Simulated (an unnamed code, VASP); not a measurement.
# I in VASP and in the unnamed code

```
I
1.0
    -1.61746    1.61746    4.26481
     1.61746   -1.61746    4.26481
     1.61746    1.61746   -4.26481
I
1
Direct
  0.00000 0.00000 0.00000
```

Alike in both runs: task single point; functional PBE; k mesh 18 × 18 × 18; occupations fermi-dirac, width 0.08 eV; no spin polarisation.

|  | VASP | unnamed code |
| --- | --- | --- |
| version | VASP 6.6.1 | unnamed code |
| potentials or method | VASP PAW PBE potentials, release 64 (I), cutoff 520 eV | all-electron LAPW, scalar-relativistic |

The unnamed code gave:

* pressure (GPa): 0.1
* traceless stress, the component that is largest in VASP (GPa): 0.05

Task: What did VASP give for the same quantities?

Result: Pressure (GPa): 0.1; traceless stress, the component that is largest in VASP (GPa): 0.09.

The unnamed code ran all-electron here, and VASP with PAW potentials.

Spin-orbit coupling is off throughout.

How long it took:

- unnamed code: 36 s of wall time on 1 thread of an Arm Neoverse V2, started by `dft run input.yaml --threads 1 --pin off --max-ram 2048MiB --backend cpu --events-out ev --progress --plain --runs-dir out`.

Each run was timed once on a host shared with other jobs, which can slow it. A run may also have computed things that aren't shown. The unnamed code was a development build.
